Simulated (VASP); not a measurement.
Write the native input for VASP 6.6.1 that does the following.

- Task: single point
- Functional: PBEsol
- Potentials or basis: VASP PAW PBE potentials, release 64 (Pb_d, O)
- Cutoff: 600 eV
- k mesh: 10 × 10 × 10
- Occupations: gaussian, width 0.05 eV
- Spin: no spin polarisation
- Dipole correction: no
- Further INCAR settings: ALGO = Normal; EDIFF = 1e-06; NBANDS = 20

The structure of PbO2 lies in POSCAR:

```
PbO2
1.0
    0.0000000000      2.5893293548      2.5893293548
    2.5893293548      0.0000000000      2.5893293548
    2.5893293548      2.5893293548      0.0000000000
Pb O
1 2
Direct
    0.0000000000      0.0000000000      0.0000000000
    0.2500000000      0.2500000000      0.2500000000
    0.7500000000      0.7500000000      0.7500000000
```

One way to write it, as run:

INCAR

```
SYSTEM = PbO2
ALGO = Normal ; EDIFF = 1E-6
ENCUT = 600 ; GGA = PS
GGA_COMPAT = .False. ; ISIF = 2
ISMEAR = 0 ; LASPH = .True.
LCHARG = .False. ; LREAL = .False.
LWAVE = .False. ; NBANDS = 20
NELM = 120 ; PREC = Accurate
SIGMA = 0.05
```

KPOINTS

```
k-points
0
Gamma
  10 10 10
  0 0 0
```

Potentials or basis: VASP PAW PBE potentials, release 64 (Pb_d, O).

Launch:

```console
$ cat potpaw_PBE.64/Pb_d/POTCAR potpaw_PBE.64/O/POTCAR > POTCAR
$ mpirun -np 1 vasp_std > vasp.out
```

Results of the run:

```yaml
Pressure: 16.7 GPa
Band_gap_on_the_k_mesh: zero (bands 13 and 14 overlap by 1.52 eV)
```

Caveat: the cell stands under pressure; the PAW data sets were made with another functional, which shifts forces and pressure a little; spin-orbit coupling is left out, which moves the levels of the heavy elements.

Run time: 40 s on 1 thread of Intel(R) Xeon(R) Processor (Emerald Rapids), on a shared host, peak memory 0.19 GiB.
